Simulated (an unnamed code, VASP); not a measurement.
## Two plane-wave programs on FeS2

```
Fe S
1.0
     5.38250    0.00000    0.00000
     0.00000    5.38250    0.00000
     0.00000    0.00000    5.38250
Fe S
4 8
Direct
  0.00000 0.00000 0.00000
  0.50000 0.00000 0.50000
  0.50000 0.50000 0.00000
  0.00000 0.50000 0.50000
  0.38490 0.38490 0.38490
  0.11510 0.61510 0.88490
  0.88490 0.11510 0.61510
  0.61510 0.88490 0.11510
  0.61510 0.61510 0.61510
  0.88490 0.38490 0.11510
  0.11510 0.88490 0.38490
  0.38490 0.11510 0.88490
```

Alike in both runs: task single point; functional PBE; k mesh 3 × 3 × 3; occupations fermi-dirac, width 0.05 eV; collinear spin; Hubbard terms Fe d U = 5.3 eV.

|  | VASP | unnamed code |
| --- | --- | --- |
| version | VASP 6.6.1 | unnamed code |
| potentials or method | VASP PAW PBE potentials, release 64 (Fe_sv, S) | PAW, plane waves, scalar-relativistic |
| plane-wave cutoff (eV) | 690 | 420 |
| valence electrons in the cell | 112 | 112 |

|  | VASP | unnamed code | unnamed code less VASP |
| --- | --- | --- | --- |
| pressure (GPa) | 27.1 | 29.4 | +2.30 |
| rms of the force components (eV/Å) | 0.243 | 0.404 | +0.1617 |
| net moment per atom (μB) | 0.66 | 0.66 | 0.000 |
| size of the moment on the site where the two differ most (μB) | 2.11 | 2.10 | -0.016 |

Site moments also hang on the region over which each program counts them. The programs project onto different local orbitals, so the same U acts differently, and such runs can settle in different states. Atom by atom the forces differ by 0.162 eV/Å (rms over components). The unnamed code's warnings: filled band counts differ across k points.

The k mesh is coarse, so the values compare programs but aren't converged.
